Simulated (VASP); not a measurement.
# CaB6 (Pmmm) in VASP: single point with PBE

Aim: the single point of CaB6 with PBE.

Everything below comes from runs of VASP 6.6.1. Logs are shortened: lines on timing, memory, paths and dates and some standing lists are left out, and cuts for length are marked.

### Step 1. The cell of the first run

The structure is orthorhombic, space group Pmmm (No. 47). The conventional cell has a = 2.981 Å, b = 3.282 Å, c = 8.026 Å, α = 90.00°, β = 90.00°, γ = 90.00°. Ca (site symmetry mmm) has 8 B at 2.69 to 3.53 Å and 4 Ca at 2.98 to 3.28 Å within 3.6 Å. Within 2.3 Å of B (site symmetry mm2) lie 5 B at 1.77 to 1.79 Å. B (site symmetry m) has 4 B at 1.60 to 1.79 Å within 2.1 Å.

The cell was generated, and may not be a known phase.

### Step 2. Single point, PBE

File INCAR:

```
SYSTEM = CaB6
PREC = Accurate ; ENCUT = 500
EDIFF = 1E-6 ; ISMEAR = 0
SIGMA = 0.2 ; LREAL = .FALSE.
LASPH = .TRUE. ; NELM = 120
ALGO = Normal ; ISIF = 2
LWAVE = .FALSE. ; LCHARG = .FALSE.
GGA = PE ; NBANDS = 23
GGA_COMPAT = .FALSE.
```

File KPOINTS:

```
Automatic mesh
0
G
  5 4 3
  0 0 0
```

File POSCAR:

```
CaB6
1.0
    2.9808731903      0.0000000000      0.0000000000
    0.0000000000      3.2815829653      0.0000000000
    0.0000000000      0.0000000000      8.0257147892
Ca B
1 6
Direct
    0.5000000000      0.5000000000      0.0000000000
    0.0000000000      0.0000000000      0.6100897670
    0.0000000000      0.0000000000      0.3899102330
    0.5000000000      0.2442390590      0.3181439233
    0.5000000000      0.7557609410      0.3181439233
    0.5000000000      0.2442390590      0.6818560767
    0.5000000000      0.7557609410      0.6818560767
```

Potentials or basis: VASP PAW PBE potentials, release 64 (Ca_sv, B).

Run with:

```console
> cat potpaw_PBE.64/Ca_sv/POTCAR potpaw_PBE.64/B/POTCAR > POTCAR
> mpirun -np 1 vasp_std > vasp.out
```

OUTCAR:

```text
SYSTEM = CaB6
   PREC = Accurate
   ENCUT = 500
   EDIFF = 1E-6
   ISMEAR = 0
   LREAL = .FALSE.
   LASPH = .TRUE.
   NELM = 120
   ISIF = 2
   GGA = PE

 ion  position               nearest neighbor table
   1  0.500  0.500  0.000-
   2  0.000  0.000  0.610-   3 1.77   6 1.79   7 1.79   6 1.79   7 1.79
   3  0.000  0.000  0.390-   2 1.77   4 1.79   5 1.79   4 1.79   5 1.79
   4  0.500  0.244  0.318-   5 1.60   5 1.68   3 1.79   3 1.79
   5  0.500  0.756  0.318-   4 1.60   4 1.68   3 1.79   3 1.79
   6  0.500  0.244  0.682-   7 1.60   7 1.68   2 1.79   2 1.79
   7  0.500  0.756  0.682-   6 1.60   6 1.68   2 1.79   2 1.79

  LATTYP: Found a simple orthorhombic cell.
 ALAT       =     2.9808731903
 B/A-ratio  =     1.1008797610
 C/A-ratio  =     2.6924039625

  Lattice vectors:

 A1 = (   2.9808731903,   0.0000000000,   0.0000000000)
 A2 = (   0.0000000000,   3.2815829653,   0.0000000000)
 A3 = (   0.0000000000,   0.0000000000,   8.0257147892)

Analysis of symmetry for initial positions (statically):
=====================================================================
 Subroutine PRICEL returns:
 Original cell was already a primitive cell.

 Routine SETGRP: Setting up the symmetry group for a
 simple orthorhombic supercell.

 Subroutine GETGRP returns: Found  8 space group operations
 (whereof  8 operations were pure point group operations)
 out of a pool of  8 trial point group operations.

The static configuration has the point symmetry D_2h.

Analysis of symmetry for dynamics (positions and initial velocities):
=====================================================================
 Subroutine PRICEL returns:
 Original cell was already a primitive cell.

 Routine SETGRP: Setting up the symmetry group for a
 simple orthorhombic supercell.

 Subroutine GETGRP returns: Found  8 space group operations
 (whereof  8 operations were pure point group operations)
 out of a pool of  8 trial point group operations.

The dynamic configuration has the point symmetry D_2h.

 Subroutine INISYM returns: Found  8 space group operations
 (whereof  8 operations are pure point group operations),
 and found     1 'primitive' translations

----------------------------------------------------------------------------------------

                                     Primitive cell

  volume of cell :      78.5074

  direct lattice vectors                    reciprocal lattice vectors
     2.980873190  0.000000000  0.000000000     0.335472171  0.000000000  0.000000000
     0.000000000  3.281582965  0.000000000     0.000000000  0.304730982  0.000000000
     0.000000000  0.000000000  8.025714789     0.000000000  0.000000000  0.124599494

  length of vectors
     2.980873190  3.281582965  8.025714789     0.335472171  0.304730982  0.124599494

  position of ions in fractional coordinates (direct lattice)
     0.500000000  0.500000000  0.000000000
     0.000000000  0.000000000  0.610089767
     0.000000000  0.000000000  0.389910233
     0.500000000  0.244239059  0.318143923
     0.500000000  0.755760941  0.318143923
     0.500000000  0.244239059  0.681856077
     0.500000000  0.755760941  0.681856077

  ion indices of the primitive-cell ions
   primitive index   ion index
                 1           1
                 2           2
                 3           3
                 4           4
                 5           5
                 6           6
                 7           7

----------------------------------------------------------------------------------------

 KPOINTS: Automatic mesh

Automatic generation of k-mesh.
 Grid dimensions read from file:
 generate k-points for:    5    4    3

 Generating k-lattice:

  Cartesian coordinates                     Fractional coordinates (reciprocal lattice)
     0.067094434  0.000000000  0.000000000     0.200000000  0.000000000  0.000000000
     0.000000000  0.076182746  0.000000000     0.000000000  0.250000000  0.000000000
     0.000000000  0.000000000  0.041533165     0.000000000  0.000000000  0.333333333

  Length of vectors
     0.067094434  0.076182746  0.041533165

  Shift w.r.t. Gamma in fractional coordinates (k-lattice)
     0.000000000  0.000000000  0.000000000

 Subroutine IBZKPT returns following result:
 ===========================================

 Found     18 irreducible k-points:

 Following reciprocal coordinates:
            Coordinates               Weight
  0.000000  0.000000  0.000000      1.000000
  0.200000  0.000000  0.000000      2.000000
  0.400000  0.000000  0.000000      2.000000
  0.000000  0.250000  0.000000      2.000000
  0.200000  0.250000  0.000000      4.000000
  0.400000  0.250000  0.000000      4.000000
[... 10 lines left out ...]
  0.200000  0.500000  0.333333      4.000000
  0.400000  0.500000  0.333333      4.000000
   k-points           NKPTS =     18   k-points in BZ     NKDIM =     18   number of bands    NBANDS=     23
   number of dos      NEDOS =    301   number of ions     NIONS =      7
   total plane-waves  NPLWV =  34560
   dimension x,y,z NGX =    24 NGY =   24 NGZ =   60
   dimension x,y,z NGXF=    48 NGYF=   48 NGZF=  120
   ions per type =               1   6
   NGX,Y,Z   is equivalent  to a cutoff of  13.39, 12.16, 12.43 a.u.
   NGXF,Y,Z  is equivalent  to a cutoff of  26.77, 24.32, 24.86 a.u.
 SYSTEM =  CaB6
   PREC   = accura    normal or accurate (medium, high low for compatibility)
   ISTART =      0    job   : 0-new  1-cont  2-samecut
   ICHARG =      2    charge: 1-file 2-atom 10-const
   ISPIN  =      1    spin polarized calculation?
   LNONCOLLINEAR =      F non collinear calculations
   LSORBIT =      F    spin-orbit coupling
   LASPH  =      T    aspherical Exc in radial PAW
   ENCUT  =  500.0 eV  36.75 Ry    6.06 a.u.   5.43  5.98 14.63*2*pi/ulx,y,z
   NELM   =    120;   NELMIN=  2; NELMDL= -5     # of ELM steps
   EDIFF  = 0.1E-05   stopping-criterion for ELM
   LREAL  =      F    real-space projection
   EDIFFG = 0.1E-04   stopping-criterion for IOM
   NSW    =      0    number of steps for IOM
   IBRION =     -1    ionic relax: 0-MD 1-quasi-New 2-CG
   NFREE  =      0    steps in history (QN), initial steepest desc. (CG)
   ISIF   =      2    stress and relaxation
   ISYM   =      2    0-nonsym 1-usesym 2-fastsym
   POTIM  = 0.5000    time-step for ionic-motion
   TEBEG  =    0.0;   TEEND  =   0.0 temperature during run
   PSTRESS=    0.0 pullay stress
   NELECT =      28.0000    total number of electrons
   NUPDOWN=      -1.0000    fix difference up-down
   EMIN   =  10.00;   EMAX   =-10.00  energy-range for DOS
   EFERMI =   0.00;   METHOD = LEGACY
   ISMEAR =     0;   SIGMA  =   0.20  broadening in eV -4-tet -1-fermi 0-gaus
   EFERMI_NEDOS =   21; number of points for ismear=-14 and -15
   IALGO  =     38    algorithm
   IMIX   =      4    mixing-type and parameters
     AMIX     =   0.40;   BMIX     =  1.00
     AMIX_MAG =   1.60;   BMIX_MAG =  1.00
  volume/ion in A,a.u.               =      11.22        75.68
  Fermi-wavevector in a.u.,A,eV,Ry     =   1.160978  2.193930 18.338882  1.347870
  Thomas-Fermi vector in A             =   2.297555
   LORBIT       =      0    0 simple, 1 ext, 2 COOP (PROOUT), +10 PAW based schemes
   GGA     = PE    functional components
   LHFCALC =     F    Hartree Fock is set to
   AEXX    =    0.0000 exact exchange contribution
   IVDW    =     0    specifies the selected vdW correction
   LEPSILON=     F    determine dielectric tensor
   LRPA    =     F    only Hartree local field effects (RPA)
 non-spin polarized calculation
 Gauss-broadening in eV      SIGMA  =   0.20
  energy-cutoff  :      500.00
  volume of cell :       78.51
 maximum number of plane-waves:      2016
 NGX is ok and might be reduce to    24

 number of electron      28.0000001 magnetization

 Free energy of the ion-electron system (eV)
  ---------------------------------------------------
  ext. energy  EPLUGINS =         0.00000000
  ---------------------------------------------------
  free energy    TOTEN  =       -38.79306831 eV

  energy without entropy =      -38.74616886  energy(sigma->0) =      -38.76961859

 E-fermi :   4.2186     XC(G=0): -10.2722

 val. band max:        4.1636117936   @ k =   0.0000   0.2500   0.3333
 cond. band min:       4.2366800806   @ k =   0.2000   0.0000   0.3333
 fundamental gap:      0.0730682870
 Fermi energy:         4.2185564210

 k-point     1 :       0.0000    0.0000    0.0000
  band No.  band energies     occupation
      1     -37.2621      2.00000
      2     -18.1712      2.00000
      3     -18.1045      2.00000
      4     -18.0420      2.00000
      5      -9.2458      2.00000
      6      -7.5848      2.00000
[... 15 lines left out ...]
     22      10.1507      0.00000
     23      10.1533      0.00000

 k-point     2 :       0.2000    0.0000    0.0000
  band No.  band energies     occupation
      1     -37.2203      2.00000
      2     -18.3609      2.00000
      3     -18.1294      2.00000
      4     -18.0722      2.00000
      5      -8.7540      2.00000
      6      -7.1286      2.00000
[... 15 lines left out ...]
     22      10.7330      0.00000
     23      11.4068      0.00000

 k-point     3 :       0.4000    0.0000    0.0000
  band No.  band energies     occupation
      1     -37.1515      2.00000
      2     -18.8476      2.00000
      3     -18.0608      2.00000
      4     -18.0195      2.00000
      5      -7.3792      2.00000
      6      -5.8718      2.00000
[... 15 lines left out ...]
     22       9.8369      0.00000
     23      11.5922      0.00000
[... 339 lines left out ...]
 k-point    17 :       0.2000    0.5000    0.3333
  band No.  band energies     occupation
      1     -37.1779      2.00000
      2     -18.4771      2.00000
      3     -18.3176      2.00000
      4     -18.0720      2.00000
      5      -7.4100      2.00000
      6      -5.9315      2.00000
[... 15 lines left out ...]
     22      10.2416      0.00000
     23      10.4901      0.00000

 k-point    18 :       0.4000    0.5000    0.3333
  band No.  band energies     occupation
      1     -37.1109      2.00000
      2     -18.7872      2.00000
      3     -18.4004      2.00000
      4     -18.0091      2.00000
      5      -6.2105      2.00000
      6      -4.8700      2.00000
[... 15 lines left out ...]
     22      10.5872      0.00000
     23      11.6684      0.00000

------------------------ aborting loop because EDIFF is reached ----------------------------------------

  FORCE on cell =-STRESS in cart. coord.  units (eV):
  Direction    XX          YY          ZZ          XY          YZ          ZX
  --------------------------------------------------------------------------------------
  -------------------------------------------------------------------------------------
  Total        0.0850908     -0.1479552      0.1247618     -0.0000000      0.0000000      0.0000000
  in kB        1.7365308     -3.0194668      2.5461358     -0.0000000      0.0000000      0.0000000
  external PRESSURE =       0.4210666 kB  Pullay stress =       0.0000000 kB

 VOLUME and BASIS-vectors are now :
 -----------------------------------------------------------------------------
  energy-cutoff  :      500.00
  volume of cell :       78.51
      direct lattice vectors                 reciprocal lattice vectors
     2.980873190  0.000000000  0.000000000     0.335472171  0.000000000  0.000000000
     0.000000000  3.281582965  0.000000000     0.000000000  0.304730982  0.000000000
     0.000000000  0.000000000  8.025714789     0.000000000  0.000000000  0.124599494

 POSITION                                       TOTAL-FORCE (eV/Angst)
 -----------------------------------------------------------------------------------
      1.49044      1.64079      0.00000        -0.000000      0.000000      0.000000
      0.00000      0.00000      4.89641        -0.000000      0.000000      0.037913
      0.00000      0.00000      3.12931        -0.000000     -0.000000     -0.037913
      1.49044      0.80149      2.55333         0.000000     -0.023445      0.035438
      1.49044      2.48009      2.55333        -0.000000      0.023445      0.035438
      1.49044      0.80149      5.47238         0.000000     -0.023445     -0.035438
      1.49044      2.48009      5.47238        -0.000000      0.023445     -0.035438
 -----------------------------------------------------------------------------------
    total drift:                                0.000000     -0.000000     -0.000000

  FREE ENERGIE OF THE ION-ELECTRON SYSTEM (eV)
  ---------------------------------------------------
  free  energy   TOTEN  =       -38.7930683139 eV

  energy  without entropy=      -38.7461688594  energy(sigma->0) =      -38.76961859
```

It took 27 s on 1 thread of Intel Xeon 8259CL, shared host; peak memory 0.19 GiB.

What came out:

```
Free energy            : -38.7931 eV
Pressure               : 0.0 GPa
Largest force          : 0.042 eV/Å
Band gap on the k mesh : zero (bands 14 and 15 overlap by 1.01 eV)
```

Forces on the atoms (eV/Å):
```
Ca   0.000  0.000  0.000
B    0.000  0.000  0.038
B    0.000  0.000 -0.038
B    0.000 -0.023  0.035
B    0.000  0.023  0.035
B    0.000 -0.023 -0.035
B    0.000  0.023 -0.035
```

Stress tensor (GPa, compression positive):
```
 0.17  0.00  0.00
 0.00 -0.30  0.00
 0.00  0.00  0.25
```

Levels at points of the mesh, in eV from the Fermi level:
```csv
k point,band 10,band 11,band 12,band 13,band 14,band 15,band 16,band 17,band 18,band 19
"(0.00, 0.00, 0.00)",-3.43,-2.36,-2.18,-1.69,-1.39,0.76,0.78,1.37,3.76,4.70
"(0.00, 0.50, 0.00)",-2.33,-2.26,-1.17,-1.01,0.53,1.12,1.30,3.59,3.68,4.23
```

Caveat: the k points lie up to 0.48 Å⁻¹ apart, too coarse for converged energies and pressures of a metal.

The gap in the log of VASP goes by the Fermi energy; the results here count the filled bands.